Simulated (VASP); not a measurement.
# PtSe2 (P-3m1) in VASP: notebook

PtSe2 is run at these levels: PBE; tasks: single point.

Program: VASP 6.6.1. These are calculated values, not measurements. Logs are shortened: lines on timing, memory, paths and dates and some standing lists are left out, and cuts for length are marked.

### 1 The cell of the first run

The structure is trigonal, space group P-3m1 (No. 164). The conventional cell has a = 3.773 Å, b = 3.773 Å, c = 5.129 Å, α = 90.00°, β = 90.00°, γ = 120.00°. Within 3.3 Å of Pt (site symmetry -3m) lie 6 Se at 2.53 Å. Se (site symmetry 3m) has 3 Pt at 2.53 Å and 6 Se at 3.36 Å within 3.4 Å.

### 2 Single point, PBE

INCAR

```
SYSTEM = PtSe2
PREC = Accurate
ENCUT = 500
EDIFF = 1E-6
ISMEAR = -1
SIGMA = 0.1
LREAL = .False.
LASPH = .True.
NELM = 120
ALGO = Normal
ISIF = 2
LWAVE = .False.
LCHARG = .False.
GGA = PE
NBANDS = 18
GGA_COMPAT = .False.
```

KPOINTS

```
Automatic mesh
0
Gamma
  9 9 6
  0 0 0
```

POSCAR

```
PtSe2
1.0
    3.7730056198      0.0000000000      0.0000000000
   -1.8865028099      3.2675187116      0.0000000000
    0.0000000000      0.0000000000      5.1286129021
Pt Se
1 2
Direct
    0.0000000000      0.0000000000      0.0000000000
    0.3333333333      0.6666666667      0.2500000000
    0.6666666667      0.3333333333      0.7500000000
```

Potentials or basis: VASP PAW PBE potentials, release 64 (Pt, Se).

Launch:

```
$ cat potpaw_PBE.64/Pt/POTCAR potpaw_PBE.64/Se/POTCAR > POTCAR
$ mpirun -np 1 vasp_std > vasp.out
```

OUTCAR:

```text
SYSTEM = PtSe2
   PREC = Accurate
   ENCUT = 500
   EDIFF = 1E-6
   ISMEAR = -1
   LREAL = .False.
   LASPH = .True.
   NELM = 120
   ISIF = 2
   GGA = PE

 ion  position               nearest neighbor table
   1  0.000  0.000  0.000-   2 2.53   3 2.53   3 2.53   2 2.53   3 2.53   2 2.53
   2  0.333  0.667  0.250-   1 2.53   1 2.53   1 2.53
   3  0.667  0.333  0.750-   1 2.53   1 2.53   1 2.53

  LATTYP: Found a hexagonal cell.
 ALAT       =     3.7730056198
 C/A-ratio  =     1.3592910849

  Lattice vectors:

 A1 = (   3.7730056198,   0.0000000000,   0.0000000000)
 A2 = (  -1.8865028099,   3.2675187116,   0.0000000000)
 A3 = (   0.0000000000,   0.0000000000,   5.1286129021)

Analysis of symmetry for initial positions (statically):
=====================================================================
 Subroutine PRICEL returns:
 Original cell was already a primitive cell.

 Routine SETGRP: Setting up the symmetry group for a
 hexagonal supercell.

 Subroutine GETGRP returns: Found 12 space group operations
 (whereof 12 operations were pure point group operations)
 out of a pool of 24 trial point group operations.

The static configuration has the point symmetry D_3d.

Analysis of symmetry for dynamics (positions and initial velocities):
=====================================================================
 Subroutine PRICEL returns:
 Original cell was already a primitive cell.

 Routine SETGRP: Setting up the symmetry group for a
 hexagonal supercell.

 Subroutine GETGRP returns: Found 12 space group operations
 (whereof 12 operations were pure point group operations)
 out of a pool of 24 trial point group operations.

The dynamic configuration has the point symmetry D_3d.

 Subroutine INISYM returns: Found 12 space group operations
 (whereof 12 operations are pure point group operations),
 and found     1 'primitive' translations

----------------------------------------------------------------------------------------

                                     Primitive cell

  volume of cell :      63.2274

  direct lattice vectors                    reciprocal lattice vectors
     3.773005620  0.000000000  0.000000000     0.265040687  0.153021312  0.000000000
[... 76 lines left out ...]
   NGX,Y,Z   is equivalent  to a cutoff of  12.34, 12.34, 12.97 a.u.
   NGXF,Y,Z  is equivalent  to a cutoff of  24.67, 24.67, 25.93 a.u.
 SYSTEM =  PtSe2
   PREC   = accura    normal or accurate (medium, high low for compatibility)
   ISTART =      0    job   : 0-new  1-cont  2-samecut
   ICHARG =      2    charge: 1-file 2-atom 10-const
   ISPIN  =      1    spin polarized calculation?
   LNONCOLLINEAR =      F non collinear calculations
   LSORBIT =      F    spin-orbit coupling
   LASPH  =      T    aspherical Exc in radial PAW
   ENCUT  =  500.0 eV  36.75 Ry    6.06 a.u.   6.88  6.88  9.35*2*pi/ulx,y,z
   NELM   =    120;   NELMIN=  2; NELMDL= -5     # of ELM steps
   EDIFF  = 0.1E-05   stopping-criterion for ELM
   LREAL  =      F    real-space projection
   EDIFFG = 0.1E-04   stopping-criterion for IOM
   NSW    =      0    number of steps for IOM
   IBRION =     -1    ionic relax: 0-MD 1-quasi-New 2-CG
   NFREE  =      0    steps in history (QN), initial steepest desc. (CG)
   ISIF   =      2    stress and relaxation
   ISYM   =      2    0-nonsym 1-usesym 2-fastsym
   POTIM  = 0.5000    time-step for ionic-motion
   TEBEG  =    0.0;   TEEND  =   0.0 temperature during run
   PSTRESS=    0.0 pullay stress
   NELECT =      22.0000    total number of electrons
   NUPDOWN=      -1.0000    fix difference up-down
   EMIN   =  10.00;   EMAX   =-10.00  energy-range for DOS
   EFERMI =   0.00;   METHOD = LEGACY
   ISMEAR =    -1;   SIGMA  =   0.10  broadening in eV -4-tet -1-fermi 0-gaus
   EFERMI_NEDOS =   21; number of points for ismear=-14 and -15
   IALGO  =     38    algorithm
   IMIX   =      4    mixing-type and parameters
     AMIX     =   0.40;   BMIX     =  1.00
     AMIX_MAG =   1.60;   BMIX_MAG =  1.00
  volume/ion in A,a.u.               =      21.08       142.23
  Fermi-wavevector in a.u.,A,eV,Ry     =   1.151456  2.175936 18.039288  1.325850
  Thomas-Fermi vector in A             =   2.288113
   LORBIT       =      0    0 simple, 1 ext, 2 COOP (PROOUT), +10 PAW based schemes
   GGA     = PE    functional components
   LHFCALC =     F    Hartree Fock is set to
   AEXX    =    0.0000 exact exchange contribution
   IVDW    =     0    specifies the selected vdW correction
   LEPSILON=     F    determine dielectric tensor
   LRPA    =     F    only Hartree local field effects (RPA)
 non-spin polarized calculation
  energy-cutoff  :      500.00
  volume of cell :       63.23
 maximum number of plane-waves:      1632
   NGX = 13   NGY = 13   NGZ = 19

 number of electron      21.9999997 magnetization

 Free energy of the ion-electron system (eV)
  ---------------------------------------------------
  ext. energy  EPLUGINS =         0.00000000
  ---------------------------------------------------
  free energy    TOTEN  =       -14.26602769 eV

  energy without entropy =      -14.24455967  energy(sigma->0) =      -14.25529368

 E-fermi :   5.9696     XC(G=0): -10.4416

 val. band max:        5.7971296057   @ k =   0.0000   0.2222   0.1667
 cond. band min:       5.9943518159   @ k =   0.1111   0.0000   0.0000
 fundamental gap:      0.1972222102
 Fermi energy:         5.9696109235

 k-point     1 :       0.0000    0.0000    0.0000
  band No.  band energies     occupation
      1      -9.3626      2.00000
      2      -6.7685      2.00000
      3      -0.8552      2.00000
      4      -0.1613      2.00000
      5      -0.1613      2.00000
      6       2.2043      2.00000
[... 481 lines left out ...]
      5       0.5501      2.00000
      6       1.0092      2.00000
[... 10 lines left out ...]
     17      13.7851      0.00000
     18      15.5302      0.00000

 [... further k-points ...]
[... 5 lines left out ...]
  --------------------------------------------------------------------------------------
  -------------------------------------------------------------------------------------
  Total        0.8497623      0.8497623      0.7491326      0.0000000      0.0000000      0.0000000
  in kB       21.5329034     21.5329033     18.9829563      0.0000000      0.0000000      0.0000000
  external PRESSURE =      20.6829210 kB  Pullay stress =       0.0000000 kB

 VOLUME and BASIS-vectors are now :
 -----------------------------------------------------------------------------
  energy-cutoff  :      500.00
  volume of cell :       63.23
      direct lattice vectors                 reciprocal lattice vectors
     3.773005620  0.000000000  0.000000000     0.265040687  0.153021312  0.000000000
    -1.886502810  3.267518712  0.000000000     0.000000000  0.306042624  0.000000000
     0.000000000  0.000000000  5.128612902     0.000000000  0.000000000  0.194984496

 POSITION                                       TOTAL-FORCE (eV/Angst)
 -----------------------------------------------------------------------------------
      0.00000      0.00000      0.00000        -0.000000      0.000000     -0.000000
     -0.00000      2.17835      1.28215         0.000000     -0.000000      0.109766
      1.88650      1.08917      3.84646        -0.000000      0.000000     -0.109766
 -----------------------------------------------------------------------------------
    total drift:                               -0.000000     -0.000000     -0.000000

  FREE ENERGIE OF THE ION-ELECTRON SYSTEM (eV)
  ---------------------------------------------------
  free  energy   TOTEN  =       -14.2660276853 eV

  energy  without entropy=      -14.2445596710  energy(sigma->0) =      -14.25529368
```

Run time: 47 s. Hardware: 1 thread of Intel Xeon 8481C, shared host; peak memory 0.22 GiB.

Results:

```yaml
Free_energy: -14.2660 eV
Pressure: 2.1 GPa
Largest_force: 0.110 eV/Å
Band_gap_on_the_k_mesh: zero (bands 11 and 12 overlap by 0.37 eV)
```

Forces on the atoms (eV/Å):
```
Pt   0.000  0.000  0.000
Se   0.000  0.000  0.110
Se   0.000  0.000 -0.110
```

Stress tensor (GPa, compression positive):
```
2.15 0.00 0.00
0.00 2.15 0.00
0.00 0.00 1.90
```

Caveat: spin-orbit coupling is left out, which moves the levels of the heavy elements.

### 3 Single point, PBE

This run uses another cell than the first one, of 19.05 Å³/atom.

INCAR

```
ALGO     = Normal         # electronic algorithm
EDIFF    = 1E-6           # SCF threshold, eV
ENCUT    = 500            # plane-wave cutoff, eV
GGA      = PE             # functional
GGA_COMPAT= False        
ISIF     = 2              # what is computed and relaxed
ISMEAR   = -1             # smearing method
LASPH    = True           # aspherical terms in the spheres
LCHARG   = False          # write CHGCAR
LREAL    = False          # projectors in reciprocal space
LWAVE    = False          # write WAVECAR
NBANDS   = 18             # bands
NELM     = 120            # most SCF steps
PREC     = Accurate       # precision mode
SIGMA    = 0.1            # smearing width, eV
```

KPOINTS

```
k-points
0
Gamma
  9 9 6
```

POSCAR

```
PtSe2
1.0
    3.6479786689      0.0000000000      0.0000000000
   -1.8239893344      3.1592421961      0.0000000000
    0.0000000000      0.0000000000      4.9586648823
Pt Se
1 2
Direct
    0.0000000000      0.0000000000      0.0000000000
    0.3333333333      0.6666666667      0.2500000000
    0.6666666667      0.3333333333      0.7500000000
```

Potentials or basis: VASP PAW PBE potentials, release 64 (Pt, Se).

Launch:

```
$ cat potpaw_PBE.64/Pt/POTCAR potpaw_PBE.64/Se/POTCAR > POTCAR
$ mpirun -np 1 vasp_std > vasp.out
```

It took 62 s on 1 thread of Intel Xeon 8481C, shared host; peak memory 0.21 GiB.

It converged, with:

| Item | Value |
| --- | --- |
| Free energy | -13.9165 eV |
| Pressure | 17.8 GPa |
| Largest force | 1.464 eV/Å |
| Band gap on the k mesh | zero (bands 11 and 12 overlap by 0.38 eV) |

Forces on the atoms (eV/Å):
```
Pt   0.000  0.000  0.000
Se   0.000  0.000  1.464
Se   0.000  0.000 -1.464
```

Stress tensor (GPa, compression positive):
```
19.70  0.00  0.00
 0.00 19.70  0.00
 0.00  0.00 13.89
```

Levels at points of the mesh, in eV from the Fermi level:
```csv
k point,band 8,band 9,band 10,band 11,band 12,band 13,band 14,band 15
"(0.00, 0.00, 0.00)",-2.79,-1.16,-1.16,0.41,1.56,1.56,3.45,4.67
"(0.00, 0.00, 0.50)",-3.21,-1.67,-1.63,-1.63,2.52,2.52,4.75,6.71
```

Caveat: the stress differs along the axes, from 14 to 20 GPa; spin-orbit coupling is left out, which moves the levels of the heavy elements; forces of over 1 eV/Å act on the atoms, so gaps and moduli don't describe the material at rest.

The gap in the log of VASP goes by the Fermi energy; the results here count the filled bands.